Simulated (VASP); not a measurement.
A run of VASP 6.6.1 is set up as follows.

File POSCAR:

```
KBr
1.0
    0.0495337175      3.3022478341      3.3022478341
    3.3022478341      0.0495337175      3.3022478341
    3.3517815516      3.3517815516      0.0000000000
K Br
1 1
Direct
    0.0000000000      0.0000000000      0.0000000000
    0.5000000000      0.5000000000      0.5000000000
```

File INCAR.step1:

```
ALGO = Normal ; EDIFF = 1E-5
ENCUT = 520 ; GGA = PE
ISIF = 2 ; ISMEAR = 0
LASPH = T ; LCHARG = F
LREAL = F ; LWAVE = T
NBANDS = 15 ; NELM = 60
PREC = Accurate ; SIGMA = 0.01
```

The input INCAR.step2:

```
ALGO = Normal ; EDIFF = 1E-6
ENCUT = 520 ; GGA = PE
HFSCREEN = 0.2079 ; ISIF = 2
ISMEAR = 0 ; ISTART = 1
LASPH = T ; LCHARG = F
LHFCALC = T ; LREAL = F
LWAVE = F ; NBANDS = 15
NELM = 60 ; PREC = Accurate
PRECFOCK = Normal ; SIGMA = 0.01
```

Contents of KPOINTS:

```
k-points
0
Gamma
  4 4 4
```

Potentials or basis: VASP PAW PBE potentials, release 64 (K_sv, Br).

The run is started by

```bash
$ cat potpaw_PBE.64/K_sv/POTCAR potpaw_PBE.64/Br/POTCAR > POTCAR
$ cp INCAR.step1 INCAR
$ mpirun -np 1 vasp_std > vasp.out
$ cp INCAR.step2 INCAR
$ mpirun -np 1 vasp_std > vasp.out
```

Question: Predict the band gap on the k mesh.

Answer: 5.56 eV.

Question: What does it give for the pressure?

Answer: 0.4 GPa.

Stress tensor (GPa, compression positive):
```
 0.45 -0.16  0.00
-0.16  0.45  0.00
 0.00  0.00  0.44
```

Caveat: the cell differs from its parent crystal (shear xy strain +3.0%); the PAW data sets were made with another functional, which shifts forces and pressure a little.

The HSE06 single point behind this (2 atoms in its input) took 11 min on one MPI rank of Intel Xeon 6975P-C (Granite Rapids). The host was shared, so the time is rough.
